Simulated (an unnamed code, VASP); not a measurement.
**Li2S in VASP and in the unnamed code**

```
S Li
1.0
     0.00000    2.86334    2.86334
     2.86334    0.00000    2.86334
     2.86334    2.86334    0.00000
S Li
1 2
Direct
  0.00000 0.00000 0.00000
  0.75000 0.75000 0.75000
  0.25000 0.25000 0.25000
```

Change from the starting cell: volume scaled by 1.02.

Alike in both runs: task single point; functional PBE; k mesh 8 × 8 × 8; occupations fermi-dirac, width 0.05 eV; no spin polarisation.

|  | VASP | unnamed code |
| --- | --- | --- |
| version | VASP 6.6.1 | unnamed code |
| potentials or method | VASP PAW PBE potentials, release 64 (S, Li_sv), cutoff 750 eV | all-electron LAPW, scalar-relativistic |

The unnamed code gave:

| Quantity | Value |
| --- | --- |
| gap on the k mesh at the Fermi level (eV) | 3.40 |
| least direct gap on the mesh (eV) | 4.19 |
| pressure (GPa) | -0.4 |

Problem. What did VASP give for the same quantities?

Solution. gap on the k mesh at the Fermi level (eV): 3.40; least direct gap on the mesh (eV): 4.19; pressure (GPa): -0.7.

The unnamed code ran all-electron here, and VASP with PAW potentials.

How long it took:

|  | VASP | unnamed code |
| --- | --- | --- |
| wall time | not given | 1.6 s |
| run on | 1 core | 2 threads |
| processor | AMD EPYC 7R43 (Zen 3) | Arm Neoverse V1 |
| launch command | `mpirun -np 1 vasp_std > vasp.out` | `dft run input.yaml --threads 2 --pin off --max-ram 6144MiB --backend cpu --events-out ev --progress --plain --runs-dir out` |

Each time is that of a single run on a host shared with other jobs, which can slow it. A time includes anything else that the run computed. The unnamed code was a development build. These times show the scale of the cost.
